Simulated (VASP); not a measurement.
# Na3Ti4Si8O24 (a cell with a defect) in VASP: notebook, part 2 of 2

VASP 6.6.1. Earlier steps stand in the parts before.

**3. Single point, PBE**

Input file INCAR:

```
PREC = Accurate
ENCUT = 520
EDIFF = 1E-6
ISMEAR = -1
SIGMA = 0.05
LREAL = Auto
LASPH = T
NELM = 120
ALGO = Normal
ISIF = 2
LWAVE = F
LCHARG = F
GGA = PE
NBANDS = 148
NELECT = 246.0
GGA_COMPAT = F
```

Input file KPOINTS:

```
Automatic mesh
0
Gamma
  1 1 1
```

Input file POSCAR:

```
Na3Ti4Si8O24
1.0
    3.3503070000      4.4817240000      5.1265240000
    3.3503070000     -4.4817240000      5.1265240000
    9.8020500000      0.0000000000      0.0000000000
Na Ti Si O
3 4 8 24
Direct
    0.8977921332      0.3224108737      0.3735081258
    0.5775163228      0.1597083542      0.1524243402
    0.4644061697      0.8141599698      0.8505986924
    0.5208252774      0.6956910210      0.3971717069
    0.9680098662      0.7998156624      0.1320990769
    0.0403816371      0.2115434490      0.8764874308
    0.4570652409      0.2850555411      0.6191120785
    0.2252349759      0.0271192508      0.1714881956
    0.2155568055      0.0210557608      0.5856096697
    0.2972125339      0.4590698906      0.3291986573
    0.2823517709      0.4623048425      0.9346995512
    0.7050551151      0.5247450380      0.6895080048
    0.7268498623      0.5327950745      0.0937867845
    0.7783922560      0.9775343719      0.8240017881
    0.8034610870      0.9391231670      0.4375011121
    0.1496703384      1.0048546380      0.0493556848
    0.2579109556      0.0661097648      0.7110585145
    0.3386242349      0.5232853163      0.4469716434
    0.2744165015      0.4080927386      0.7815084105
    0.4294013297      0.9060259501      0.1891857965
    0.3713657469      0.8226206657      0.5486789971
    0.0935469068      0.5865045276      0.2926549976
    0.1615470308      0.6526303728      0.9668340546
    0.0279406230      1.0087462237      0.3472519321
    0.2792102989      0.2197242618      0.4140476787
    0.5057013018      0.4756459035      0.1465495064
    0.2741416804      0.2611332934      0.0974351802
    0.6577084477      0.4878630936      0.5520257136
    0.7558160019      0.6138840132      0.2104645918
    0.8370103118      0.0072849651      0.9563766379
    0.7591525416      0.8848854069      0.3160326822
    0.9025197144      0.3991419964      0.7455209532
    0.8601493242      0.3341686971      0.0705738058
    0.5810559091      0.1117722138      0.7918969083
    0.6673480944      0.1226023671      0.4890735549
    0.5172573838      0.4904819733      0.8603673495
    0.7515483740      0.7317568831      0.9151016383
    0.9835241185      0.0191630824      0.6341622469
    0.7778388438      0.7422944863      0.6014340534
```

Potentials or basis: VASP PAW PBE potentials, release 64 (Na_pv, Ti_sv, Si, O).

Launch:

```sh
cat potpaw_PBE.64/Na_pv/POTCAR potpaw_PBE.64/Ti_sv/POTCAR potpaw_PBE.64/Si/POTCAR potpaw_PBE.64/O/POTCAR > POTCAR
mpirun -np 1 vasp_gam > vasp.out
```

It took 8.8 min on 1 thread of Intel Xeon 8481C, shared host; peak memory 0.56 GiB.

It converged, with:

```yaml
Free_energy: -293.8683 eV
Largest_force: 4.105 eV/Å
```

Forces on the atoms (eV/Å):
```
Na   0.330  0.381  0.676
Na  -0.168  0.210  0.110
Na   0.183 -0.527 -0.184
Ti   0.326 -0.093  0.875
Ti  -1.074  0.831 -0.441
Ti  -0.083 -0.485  0.625
Ti   1.045 -0.147  0.733
Si   1.281 -1.191  0.484
Si  -1.606  1.438  0.686
Si  -2.527 -0.765  0.058
Si  -3.185  2.374 -1.033
Si  -0.297  2.458  0.711
Si  -2.200 -0.843  1.319
Si   0.093  1.658  0.077
Si   0.840  0.095  0.784
O   -0.330  0.781 -0.215
O    2.262 -0.511  0.581
O    0.042  0.582 -0.589
O    2.070 -0.716 -1.259
O    1.057  0.997 -1.092
O    0.007 -1.870  0.158
O    0.002  1.017  0.577
O    1.218 -2.843  0.214
O   -0.863  0.967  0.370
O   -0.454 -0.014 -0.108
O    2.394 -2.125 -1.556
O   -0.241 -0.504 -0.813
O    1.136  0.568 -0.169
O    0.497  0.169 -0.707
O    0.243  0.315  0.869
O   -1.905 -0.292 -0.187
O   -1.424 -0.751 -0.983
O   -0.398  1.264  0.601
O    0.205  1.188 -0.138
O   -0.206 -1.483 -0.109
O   -0.212  0.150  1.240
O   -0.001 -0.395  0.312
O    1.491 -1.212 -2.315
O    0.454 -0.675 -0.161
```

Levels at points of the mesh, in eV from the Fermi level:
```
           k point  band 120  band 121  band 122  band 123  band 124  band 125  band 126  band 127
(0.00, 0.00, 0.00)     -3.73     -3.57     -0.09     -0.04      0.02      0.17      0.28      0.36
```

Caveat: the k points lie up to 0.93 Å⁻¹ apart, too coarse for converged energies, forces and pressures; the cell carries a net charge on a neutralising background, which shifts energy and pressure; the cell is charged against a uniform background, so pressure and absolute levels hang on convention.

**4. Single point, PBE**

Input file INCAR:

```
PREC = Accurate ; ENCUT = 520
EDIFF = 1E-6 ; ISMEAR = -1
SIGMA = 0.05 ; LREAL = Auto
LASPH = True ; NELM = 120
ALGO = Normal ; ISIF = 2
LWAVE = False ; LCHARG = False
GGA = PE ; NBANDS = 148
NELECT = 246.0 ; GGA_COMPAT = False
```

KPOINTS is that of step 3.

Input file POSCAR:

```
Na3Ti4Si8O24
1.0
    3.3503070000      4.4817240000      5.1265240000
    3.3503070000     -4.4817240000      5.1265240000
    9.8020500000      0.0000000000      0.0000000000
Na Ti Si O
3 4 8 24
Direct
    0.9048602998      0.3109147556      0.3839788944
    0.5772548633      0.1834555128      0.1096389737
    0.4316953372      0.8065510847      0.8874668406
    0.5050544961      0.6796078599      0.4132214604
    0.9646793247      0.8102075187      0.1177186593
    0.0266762128      0.1964769413      0.8945545499
    0.4947230632      0.2865665592      0.6201600593
    0.2102265652      0.0269711930      0.1817900021
    0.2052259596      0.0313866067      0.5777235642
    0.3100238452      0.4503939349      0.3210927294
    0.2656727193      0.4668899294      0.9244994904
    0.7068393794      0.5246773364      0.6925531829
    0.7369607151      0.5595513075      0.0749523513
    0.7683401661      0.9847970474      0.8393501484
    0.7997149951      0.9310483838      0.4416944758
    0.1111785374      1.0073961537      0.0731103578
    0.2363114685      0.0829106789      0.7103726062
    0.3553761493      0.4833402988      0.4585716675
    0.2591564462      0.3750939738      0.8064299180
    0.3902008772      0.8595738239      0.2189104392
    0.3229294028      0.8288061592      0.5461951617
    0.1221849164      0.5653179608      0.2597063163
    0.1094232112      0.6286207343      0.9946925595
    0.0206587344      1.0212558260      0.3547488898
    0.2722898455      0.2062215201      0.4018179893
    0.5078643333      0.5046735969      0.1496918588
    0.2827989402      0.2558896527      0.0753034147
    0.6938334624      0.4442866362      0.5689165294
    0.7566772246      0.5861624851      0.2273886300
    0.8382928622      0.0163993230      0.9628209190
    0.7342176532      0.8947808651      0.3113486323
    0.8421837562      0.3636625443      0.7934610309
    0.8793515224      0.3763531227      0.0285964607
    0.5708348675      0.1071293827      0.8142492261
    0.6629507423      0.1057767619      0.5032852170
    0.4788799492      0.5744458520      0.8072326906
    0.7169399826      0.7564560260      0.9160911277
    0.9712633308     -0.0002155019      0.6789591628
    0.7869803327      0.7389854094      0.6052454632
```

Launch:

```sh
cat potpaw_PBE.64/Na_pv/POTCAR potpaw_PBE.64/Ti_sv/POTCAR potpaw_PBE.64/Si/POTCAR potpaw_PBE.64/O/POTCAR > POTCAR
mpirun -np 1 vasp_gam > vasp.out
```

Wall time 6.8 min (1 thread of Intel Xeon 8481C, shared host); peak memory 0.54 GiB.

Results (log left out):

```yaml
Free_energy: -292.8325 eV
Largest_force: 3.206 eV/Å
```

Forces in eV/Å, atoms in the order of the input:
```
Na   0.007  0.141  1.085
Na   0.438  0.051 -0.010
Na   0.358 -0.989  0.283
Ti   0.385  0.073  1.239
Ti   0.275  1.742 -2.678
Ti  -0.850 -0.246  1.298
Ti   0.035 -1.165 -1.679
Si   1.415  0.563  1.076
Si   1.444  0.649 -1.116
Si  -1.221 -1.524 -0.510
Si  -0.822  0.720  0.243
Si   0.730  1.355 -0.013
Si   0.804  0.030 -0.769
Si  -0.550  1.418  0.501
Si  -1.399 -0.125  0.792
O    0.668  1.273  0.883
O    1.603 -0.012  1.101
O   -1.102  0.342 -1.215
O   -2.077 -0.360 -0.270
O    0.288 -0.587  0.454
O   -0.252  0.962  0.144
O    1.935  0.087  0.418
O   -0.746 -0.994  1.245
O   -0.906  0.317 -0.950
O   -0.493 -1.009  1.740
O   -0.058  0.459 -1.651
O    1.515  0.689 -0.879
O   -0.695 -1.053  0.817
O   -0.495 -1.199  0.252
O    0.050  0.052 -1.340
O    1.084  0.820  0.791
O   -1.532 -1.442  0.540
O    0.220  1.312 -0.605
O   -0.352 -0.899 -0.069
O    0.354 -2.245  0.320
O    0.895  0.007 -1.831
O    0.877  0.894  0.505
O   -1.377 -0.799 -0.116
O   -0.452  0.694 -0.024
```

Levels at points of the mesh, in eV from the Fermi level:
| k point | band 120 | band 121 | band 122 | band 123 | band 124 | band 125 | band 126 | band 127 |
| --- | --- | --- | --- | --- | --- | --- | --- | --- |
| (0.00, 0.00, 0.00) | -3.48 | -3.34 | -0.27 | -0.10 | 0.10 | 0.24 | 0.26 | 0.44 |

Caveat: the k points lie up to 0.93 Å⁻¹ apart, too coarse for converged energies, forces and pressures; the cell carries a net charge on a neutralising background, which shifts energy and pressure; the cell is charged against a uniform background, so pressure and absolute levels hang on convention; the atoms stand as in a frame of molecular dynamics.
